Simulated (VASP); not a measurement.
# ZrTa (P4/mmm) in VASP: a series of runs, part 2 of 2

VASP 6.6.1. The steps go on from the part before.

## Step 3: Single point, PBE

File INCAR:

```
PREC     = Accurate       # precision mode
ENCUT    = 500            # plane-wave cutoff, eV
EDIFF    = 1E-6           # SCF threshold, eV
ISMEAR   = 0              # smearing method
SIGMA    = 0.1            # smearing width, eV
LREAL    = False          # projectors in reciprocal space
LASPH    = True           # aspherical terms in the spheres
NELM     = 120            # most SCF steps
ALGO     = Normal         # electronic algorithm
ISIF     = 2              # what is computed and relaxed
LWAVE    = False          # write WAVECAR
LCHARG   = False          # write CHGCAR
GGA      = PE             # functional
NBANDS   = 18             # bands
GGA_COMPAT= False
```

File KPOINTS:

```
regular mesh
0
Gamma
  6 6 4
```

File POSCAR:

```
ZrTa
1.0
    2.9161036100      0.0000000000      0.0000000000
    0.0000000000      2.9161036100      0.0000000000
    0.0000000000      0.0000000000      3.9830752500
Zr Ta
1 1
Direct
    0.5000000000      0.5000000000      0.5000000000
    0.0000000000      0.0000000000      0.0000000000
```

Potentials or basis: VASP PAW PBE potentials, release 64 (Zr_sv, Ta_pv).

Launch:

```bash
> cat potpaw_PBE.64/Zr_sv/POTCAR potpaw_PBE.64/Ta_pv/POTCAR > POTCAR
> mpirun -np 1 vasp_std > vasp.out
```

OUTCAR:

```text
PREC = Accurate
   ENCUT = 500
   EDIFF = 1E-6
   ISMEAR = 0
   LREAL = False
   LASPH = True
   NELM = 120
   ISIF = 2
   GGA = PE

 ion  position               nearest neighbor table
   1  0.500  0.500  0.500-   2 2.87   2 2.87   2 2.87   2 2.87   2 2.87   2 2.87   2 2.87   2 2.87

   2  0.000  0.000  0.000-   1 2.87   1 2.87   1 2.87   1 2.87   1 2.87   1 2.87   1 2.87   1 2.87

  LATTYP: Found a simple tetragonal cell.
 ALAT       =     2.9161036100
 C/A-ratio  =     1.3658894822

  Lattice vectors:

 A1 = (   2.9161036100,   0.0000000000,   0.0000000000)
 A2 = (   0.0000000000,   2.9161036100,   0.0000000000)
 A3 = (   0.0000000000,   0.0000000000,   3.9830752500)

Analysis of symmetry for initial positions (statically):
=====================================================================
 Subroutine PRICEL returns:
 Original cell was already a primitive cell.

 Routine SETGRP: Setting up the symmetry group for a
 simple tetragonal supercell.

 Subroutine GETGRP returns: Found 16 space group operations
 (whereof 16 operations were pure point group operations)
 out of a pool of 16 trial point group operations.
[... 160 lines left out ...]
  free energy    TOTEN  =       -19.05140201 eV

  energy without entropy =      -19.03001638  energy(sigma->0) =      -19.04070920

 E-fermi :   9.6407     XC(G=0): -12.7769

 val. band max:        9.6105338755   @ k =   0.3333   0.1667   0.2500
 cond. band min:       9.6507352563   @ k =   0.3333   0.1667   0.2500
 fundamental gap:      0.0402013808
 Fermi energy:         9.6406623110

 k-point     1 :       0.0000    0.0000    0.0000
  band No.  band energies     occupation
      1     -38.2921      2.00000
      2     -24.4050      2.00000
      3     -23.9264      2.00000
      4     -23.9264      2.00000
      5     -16.3474      2.00000
      6     -15.8310      2.00000
[... 481 lines left out ...]
      5     -16.9799      2.00000
      6     -16.2756      2.00000
[... 10 lines left out ...]
     17      16.6647      0.00000
     18      16.7567      0.00000

 [... further k-points ...]

------------------------ aborting loop because EDIFF is reached ----------------------------------------

  FORCE on cell =-STRESS in cart. coord.  units (eV):
  Direction    XX          YY          ZZ          XY          YZ          ZX
  --------------------------------------------------------------------------------------
  -------------------------------------------------------------------------------------
  Total        8.0411102      8.0411102      8.3839084      0.0000000      0.0000000      0.0000000
  in kB      380.3664318    380.3664318    396.5817237      0.0000000      0.0000000      0.0000000
  external PRESSURE =     385.7715291 kB  Pullay stress =       0.0000000 kB

 VOLUME and BASIS-vectors are now :
 -----------------------------------------------------------------------------
  energy-cutoff  :      500.00
  volume of cell :       33.87
      direct lattice vectors                 reciprocal lattice vectors
     2.916103610  0.000000000  0.000000000     0.342923344  0.000000000  0.000000000
     0.000000000  2.916103610  0.000000000     0.000000000  0.342923344  0.000000000
     0.000000000  0.000000000  3.983075250     0.000000000  0.000000000  0.251062292

 POSITION                                       TOTAL-FORCE (eV/Angst)
 -----------------------------------------------------------------------------------
      1.45805      1.45805      1.99154         0.000000      0.000000      0.000000
      0.00000      0.00000      0.00000         0.000000      0.000000      0.000000
 -----------------------------------------------------------------------------------
    total drift:                                0.000000      0.000000     -0.000000

  FREE ENERGIE OF THE ION-ELECTRON SYSTEM (eV)
  ---------------------------------------------------
  free  energy   TOTEN  =       -19.0514020118 eV

  energy  without entropy=      -19.0300163783  energy(sigma->0) =      -19.04070920
```

OSZICAR:

```text
N       E                     dE             d eps       ncg     rms          rms(c)
DAV:   1     0.198150201200E+03    0.19815E+03   -0.12470E+04  1080   0.126E+03
DAV:   2    -0.959403462905E+01   -0.20774E+03   -0.20401E+03  1266   0.375E+02
DAV:   3    -0.193150023770E+02   -0.97210E+01   -0.96155E+01  1800   0.677E+01
DAV:   4    -0.196249010045E+02   -0.30990E+00   -0.30880E+00  1348   0.883E+00
DAV:   5    -0.196333494525E+02   -0.84484E-02   -0.84384E-02  1540   0.108E+00    0.239E+01
DAV:   6    -0.191664412321E+02    0.46691E+00   -0.69197E-01  1228   0.694E+00    0.116E+01
DAV:   7    -0.190556831073E+02    0.11076E+00   -0.57331E-01  1472   0.592E+00    0.131E+00
DAV:   8    -0.190506047096E+02    0.50784E-02   -0.61949E-02  1348   0.132E+00    0.822E-01
DAV:   9    -0.190516143585E+02   -0.10096E-02   -0.13595E-02  1168   0.110E+00    0.211E-01
DAV:  10    -0.190513994638E+02    0.21489E-03   -0.80258E-04  1236   0.269E-01    0.412E-02
DAV:  11    -0.190514010545E+02   -0.15907E-05   -0.45098E-05  1592   0.571E-02    0.200E-02
DAV:  12    -0.190514020118E+02   -0.95723E-06   -0.80773E-06  1390   0.235E-02
   1 F= -.19051402E+02 E0= -.19040709E+02  d E =-.213856E-01
```

stdout:

```text
POSCAR found type information on POSCAR ZrTa
 POSCAR found :  2 types and       2 ions
 scaLAPACK will be used
 LDA part: xc-table for (Slater+PW92), standard interpolation
 POSCAR, INCAR and KPOINTS ok, starting setup
 FFT: planning ... GRIDC
 FFT: planning ... GRID_SOFT
 FFT: planning ... GRID
 WAVECAR not read
 entering main loop
```

Run time: 14 s. Hardware: 1 thread of Intel Xeon 8481C, shared host; peak memory 0.15 GiB.

What came out:

| Item | Value |
| --- | --- |
| Free energy | -19.0514 eV |
| Pressure | 38.6 GPa |
| Band gap on the k mesh | zero (an odd number of electrons rules out a gap without spin polarisation) |

Levels at points of the mesh, in eV from the Fermi level:
```
           k point  band 8  band 9  band 10  band 11  band 12  band 13  band 14  band 15
(0.00, 0.00, 0.00)   -7.33   -4.66    -3.81     0.53     0.53     1.05     3.78     4.60
(0.50, 0.00, 0.00)   -3.03   -2.09    -1.14    -0.82    -0.66    -0.66     1.71     2.42
(0.50, 0.50, 0.00)   -4.90   -4.56    -3.66    -3.66     4.22     4.22     6.67     7.00
(0.00, 0.00, 0.50)   -4.91   -3.58    -2.31    -1.57     0.97     2.02     2.49     2.49
(0.50, 0.00, 0.50)   -4.96   -3.94     0.06     0.15     0.36     1.05     1.70     2.25
(0.50, 0.50, 0.50)   -2.72   -2.70    -0.84    -0.84    -0.80    -0.80     2.05     3.67
```

Caveat: the k points lie up to 0.39 Å⁻¹ apart, too coarse for converged energies and pressures of a metal; spin-orbit coupling is left out, which moves the levels of the heavy elements.

The gap in the log of VASP goes by the Fermi energy; the results here count the filled bands.